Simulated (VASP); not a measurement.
Runs of VASP 6.6.1 on SiRu (rocksalt type). The structure is that of space group Fm-3m (No. 225), or close to it. The cells are those of the table. 

| task | cell | cutoff (eV) | gap on the mesh (eV) | pressure (GPa) |
| --- | --- | --- | --- | --- |
| electric field gradients | a = 3.385 Å, angles 60.0°, 2 atoms | 400 | none | (a) |
| single point | a = 3.523 Å, angles 60.0°, 2 atoms | 500 | none | -9.4 |
| single point | a = 3.432 Å, angles 60.0°, 2 atoms | 500 | none | 4.1 |
| electric field gradients | a = 3.523 Å, angles 60.0°, 2 atoms | 400 | none | (b) |
| electric field gradients | a = 3.478 Å, angles 60.0°, 2 atoms | 400 | none | -3.9 |

Alike in all rows: level PBE; potentials or basis VASP PAW PBE potentials, release 64 (Ru_pv, Si); no spin polarisation; k mesh 12 × 12 × 12; smearing fermi-dirac 0.08 eV.

Task: Fill in the values left out.

Result: (a) 12.7; (b) -9.9.

Caveats: the cell stands under tension (at least some runs); the cell stands under pressure (at least some runs).

A k mesh can miss the band edges, and the runs leave out spin-orbit coupling on Ru.

A gap of «none» marks levels without a gap at the run's occupations.

Timing: 4 timed runs behind this (inputs of 2 atoms) took 18 to 26 s of wall time each, on one MPI rank of AMD EPYC 7R13 (Zen 3). Launch command: `mpirun -np 1 vasp_std > vasp.out`. The hosts were shared, so the times are rough.
